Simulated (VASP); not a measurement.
MnO:

```
Mn O
1.0
     2.21580    2.21580    4.43160
     4.43160    2.21580    2.21580
     2.21580    4.43160    2.21580
Mn O
2 2
Direct
  0.00000 0.00000 0.00000
  0.50000 0.50000 0.50000
  0.25000 0.25000 0.25000
  0.75000 0.75000 0.75000
```

```yaml
Program: VASP 6.6.1
Task: relaxation of cell and atoms
Functional: PBE
Potentials_or_basis: VASP PAW PBE potentials, release 64 (Mn_pv, O)
Cutoff: 600 eV
k_mesh: 6 × 6 × 6
Occupations: gaussian, width 0.01 eV
Spin: collinear spin, antiferromagnetic start
Starting_moments: "[5.0, -5.0, 0.0, 0.0] μB"
Hubbard_terms: Mn d U = 6.0 eV
```

At the start: pressure 8.4 GPa; volume 10.88 Å³/atom.

Task: How do energy, volume and symmetry change on relaxing?

Result: Over 5 steps the energy falls by 16.1 meV/atom and the volume is 11.48 Å³/atom (+5.5 %); space group Fm-3m (No. 225, to 0.1 Å) before and after; moment 0.00 μB per cell.

Step by step:
```tsv
step	energy change (eV)	largest force (eV/Å)	pressure (GPa)	volume (Å³)
1	0.0000	0.0000	8.44	43.52
2	-0.0484	0.0000	-3.67	47.23
3	-0.0630	0.0000	-0.11	45.96
4	-0.0639	0.0000	-0.06	45.94
5	-0.0642	0.0000	-0.01	45.91
```

Final structure:
```
Mn O
1.0
     2.22141    2.22141    4.48868
     4.48868    2.22141    2.22141
     2.22141    4.48868    2.22141
Mn O
2 2
Direct
  0.00000 0.00000 0.00000
  0.50000 0.50000 0.50000
  0.25000 0.25000 0.25000
  0.75000 0.75000 0.75000
```

The PBE+U cell relaxation behind this (4 atoms in its input) needed 18 min on one MPI rank of virtual AMD Turin. Command: `mpirun -np 1 vasp_std > vasp.out`. The host was shared, so the time is rough.
